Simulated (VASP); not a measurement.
Set up this calculation in VASP 6.6.1, as the native input.

| Quantity | Value |
| --- | --- |
| Task | single point |
| Functional | PBE |
| Potentials or basis | VASP PAW PBE potentials, release 64 (Cd, O) |
| Cutoff | 600 eV |
| k mesh | 3 × 3 × 3 |
| Occupations | gaussian, width 0.2 eV |
| Spin | no spin polarisation |
| Dipole correction | no |
| Further INCAR settings | ALGO = Normal; EDIFF = 1e-06; NBANDS = 42 |

The structure of Cd4O3 lies in POSCAR:

```
Cd4O3
1.0
    4.9470253996      0.0000000000      0.0000000000
    0.0000000000      4.9470253996      0.0000000000
    0.0000000000      0.0000000000      4.9470253996
Cd O
4 3
Direct
    0.7251417130      0.2748582870      0.2748582870
    0.2748582870      0.7251417130      0.2748582870
    0.2748582870      0.2748582870      0.7251417130
    0.7251417130      0.7251417130      0.7251417130
    0.0000000000      0.0000000000      0.5000000000
    0.5000000000      0.0000000000      0.0000000000
    0.0000000000      0.5000000000      0.0000000000
```

The cell was generated, and may not be a known phase.

The input as run:

INCAR

```
SYSTEM = Cd4O3
PREC = Accurate
ENCUT = 600
EDIFF = 1E-6
ISMEAR = 0
SIGMA = 0.2
LREAL = .False.
LASPH = .True.
NELM = 120
ALGO = Normal
ISIF = 2
LWAVE = .False.
LCHARG = .False.
GGA = PE
NBANDS = 42
GGA_COMPAT = .False.
```

KPOINTS

```
regular mesh
0
Gamma
  3 3 3
  0 0 0
```

Potentials or basis: VASP PAW PBE potentials, release 64 (Cd, O).

Run with:

```console
$ cat potpaw_PBE.64/Cd/POTCAR potpaw_PBE.64/O/POTCAR > POTCAR
$ mpirun -np 1 vasp_std > vasp.out
```

It gave:

```
Pressure               : 0.3 GPa
Largest force          : 0.101 eV/Å
Band gap on the k mesh : 1.51 eV (least direct gap 2.13 eV)
```

Caveat: the k points lie up to 0.42 Å⁻¹ apart; an odd mesh through Γ misses points on the zone boundary, where band edges can lie.

It took 24 s on 1 thread of Intel(R) Xeon(R) Processor (Emerald Rapids) (shared host), peak memory 0.24 GiB.
